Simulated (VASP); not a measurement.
SrO:

```
Sr O
1.0
     4.27003    0.00000    0.00000
    -2.13501    3.69795    0.00000
     0.00000    0.00000    5.14446
Sr O
2 2
Cartesian
  0.0000 2.4653 1.2861
  2.1350 1.2327 3.8583
  2.1350 1.2327 1.2861
  0.0000 2.4653 3.8583
```

Base run:

| Quantity | Value |
| --- | --- |
| Program | VASP 6.6.1 |
| Functional | r2SCAN |
| Potentials or basis | VASP PAW PBE potentials, release 64 (Sr_sv, O) |
| Cutoff | 520 eV |
| k mesh | 12 × 12 × 6 |
| Occupations | gaussian, width 0.01 eV |
| Spin | no spin polarisation |

Its results: band gap on the k mesh 3.02 eV; pressure 0.5 GPa.

Question: The run is repeated on the same cell with these changes: functional from r2SCAN to r2SCANh; k mesh from 12 × 12 × 6 to 6 × 6 × 4. What comes out?

Answer: Band gap on the k mesh 3.76 eV; pressure 0.1 GPa.

Several settings changed at once.

Caveats: the PAW data sets were made with another functional, which shifts forces and pressure a little.

A k mesh can miss the band edges.

Wall times with 4 atoms in the input: r2SCAN single point, 11 min on one MPI rank of virtual AMD Turin; r2SCANh single point, 34 min on 4 MPI ranks of Intel Xeon 6975P-C (Granite Rapids). This isn't a like-for-like benchmark. The hosts were shared with other jobs, which can slow a run.
